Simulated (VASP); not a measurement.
Sn8O16F (a cell with a defect):

```
CELL_PARAMETERS angstrom
4.82746 4.82746 0.00000
-4.82746 4.82746 0.00000
0.00000 0.00000 6.47591
ATOMIC_POSITIONS crystal
Sn 0.00994 0.50396 0.24437
Sn 0.48941 0.99580 0.24473
Sn 0.99298 0.99790 0.99248
Sn 0.50617 0.50148 0.99248
Sn 0.00285 0.50416 0.74448
Sn 0.49638 0.99563 0.74463
Sn 0.99309 0.99830 0.49664
Sn 0.50629 0.50184 0.49662
O 0.00050 0.81098 0.24480
O 0.55445 0.30585 0.24474
O 0.94428 0.19387 0.24436
O 0.49902 0.68882 0.24432
O 0.30110 0.98070 0.98880
O 0.81342 0.50848 0.99481
O 0.19812 0.51966 0.98842
O 0.68606 0.99374 0.99493
O 0.98757 0.80953 0.74443
O 0.49993 0.30396 0.74475
O 0.99945 0.19581 0.74441
O 0.51162 0.69024 0.74469
O 0.30116 0.98030 0.50065
O 0.81323 0.50600 0.49416
O 0.19820 0.51913 0.50035
O 0.68587 0.99131 0.49434
F 0.24920 0.24993 0.24446
```

Base run:

* Program: VASP 6.6.1
* Functional: HSE06
* Potentials or basis: VASP PAW PBE potentials, release 64 (Sn_d, O, F)
* Cutoff: 520 eV
* k mesh: 1 × 1 × 1, shifted
* Occupations: fermi-dirac, width 0.01 eV
* Spin: collinear spin
* Starting moments: [0.0, 0.0, 0.0, 0.0, 0.0, 0.0, 0.0, 0.0, 0.0, 0.37, 0.38, 0.0, -0.01, 0.0, 0.0, 0.0, 0.0, 0.0, 0.0, 0.0, 0.0, 0.0, -0.01, 0.0, 0.41] μB
* Fixed moment: 1 μB

Its results: pressure -6.7 GPa; site moments Sn -0.01, -0.00 (each value once); O -0.00, +0.32, -0.01, +0.00 (each value once); F +0.36 μB; largest force 0.411 eV/Å.

The run is repeated on the same cell with these changes: functional from HSE06 to r2SCAN; cutoff from 520 eV to 580 eV. What comes out?

Pressure -4.3 GPa; site moments Sn -0.01, -0.00 (each value once); O -0.00, +0.31, +0.32, -0.01, +0.00, +0.01 (each value once); F +0.34 μB; largest force 0.242 eV/Å.

Caveats: the PAW data sets were made with another functional, which shifts forces and pressure a little; the total moment is fixed, so each spin has its own Fermi level and the state may be an excited one.

Wall times with 25 atoms in the input: HSE06 single point, 12 min; r2SCAN single point, 12 min. They ran on one MPI rank of Intel Xeon Platinum 8488C (Sapphire Rapids). Launch command: `mpirun -np 1 vasp_std > vasp.out`. Each time covers all that its run computed. The hosts were shared with other jobs.
